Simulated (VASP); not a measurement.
Input of a VASP 6.6.1 run:

The input INCAR:

```
SYSTEM = SnO
ALGO = Normal ; DIPOL = 0.5 0.5 0.500
EDIFF = 1E-6 ; ENCUT = 520
GGA = PE ; IDIPOL = 3
ISIF = 2 ; ISMEAR = 0
IVDW = 12 ; LASPH = .TRUE.
LCHARG = .TRUE. ; LDIPOL = .TRUE.
LELF = .TRUE. ; LREAL = .FALSE.
LVACPOTAV = .TRUE. ; LVHAR = .TRUE.
LWAVE = .FALSE. ; NBANDS = 28
NELM = 100 ; PREC = Accurate
SIGMA = 0.02
```

The input KPOINTS:

```
k-points
0
G
  6 6 1
  0 0 0
```

File POSCAR:

```
SnO
1.0
    3.6300000000      0.0000051127      0.0000000000
   -0.0000049665      3.6300000000      0.0000000000
    0.0000000000      0.0000000000     30.6344295364
Sn O
2 2
Direct
    0.9998502647      0.9998502647      0.4614166344
    0.4998491665      0.4998491665      0.5385847109
    0.9998512697      0.4998508130      0.5000006564
    0.4998508130      0.9998512697      0.5000006564
```

Potentials or basis: VASP PAW PBE potentials, release 64 (Sn_d, O).

Run with:

```sh
$ cat potpaw_PBE.64/Sn_d/POTCAR potpaw_PBE.64/O/POTCAR > POTCAR
$ mpirun -np 1 vasp_std > vasp.out
```

Problem. Estimate the largest force.

Solution. 1.438 eV/Å.

Problem. Predict the band gap on the k mesh.

Solution. 3.16 eV (least direct gap 3.25 eV).

Forces on the atoms (eV/Å):
```
Sn   0.000  0.000 -1.438
Sn   0.000  0.000  1.438
O    0.000  0.000  0.000
O    0.000  0.000  0.000
```

Caveat: spin-orbit coupling is left out, which moves the levels of the heavy elements.

Timing: the PBE+D3(BJ) single point behind this (4 atoms in its input) took 1.7 min of wall time on one MPI rank of Intel Xeon 6975P-C (Granite Rapids). The host was shared, so the time is rough.
